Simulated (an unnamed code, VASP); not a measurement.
Ta in VASP and in the unnamed code

```xyz
1
Lattice="-1.6264 1.6264 1.6264 1.6264 -1.6264 1.6264 1.6264 1.6264 -1.6264" Properties=species:S:1:pos:R:3 pbc="T T T"
Ta    0.0000    0.0000    0.0000
```

Alike in both runs: task relaxation of cell and atoms; functional LDA; k mesh 16 × 16 × 16; occupations fermi-dirac, width 0.15 eV; no spin polarisation.

|  | VASP | unnamed code |
| --- | --- | --- |
| version | VASP 6.6.1 | unnamed code |
| potentials or method | VASP PAW LDA potentials, release 64 (Ta_pv), cutoff 600 eV | scalar-relativistic, plane waves, PAW |
| valence electrons in the cell | 11 | 13 |

VASP gave:

- gap on the k mesh at the Fermi level, each at its own relaxed structure (eV): none
- relaxed volume (Å³/atom): 17.32
- relaxed cell length with the largest relative difference (Å): 2.823

Question: Estimate the unnamed code's values.

Answer: gap on the k mesh at the Fermi level, each at its own relaxed structure (eV): none; relaxed volume (Å³/atom): 17.25; relaxed cell length with the largest relative difference (Å): 2.819.

LDA's correlation is that of Perdew and Zunger in VASP and of Perdew and Wang (1992) in the unnamed code. A gap of «none» marks a metal or a gap that the smearing closes. VASP's potentials hold 11 valence electrons a cell and the unnamed code's 13, so a difference there can come from the potentials and not from the codes.

Spin-orbit coupling is off throughout.

Cost of the runs:

|  | VASP | unnamed code |
| --- | --- | --- |
| wall time | not given | 4 s |
| run on | 1 core | 3 threads |
| processor | Intel Xeon Platinum 8488C (Sapphire Rapids) | Intel Xeon at 2.3 GHz |
| launch command | `mpirun -np 1 vasp_std > vasp.out` | `dft run input.yaml --threads 3 --pin off --max-ram 6144MiB --backend cpu --events-out ev --progress --plain --runs-dir out` |

Each run was timed once on a shared host, so it is rough. The unnamed code's time covers its whole relaxation, of 4 steps. The unnamed code was a development build. These times show the scale of the cost.
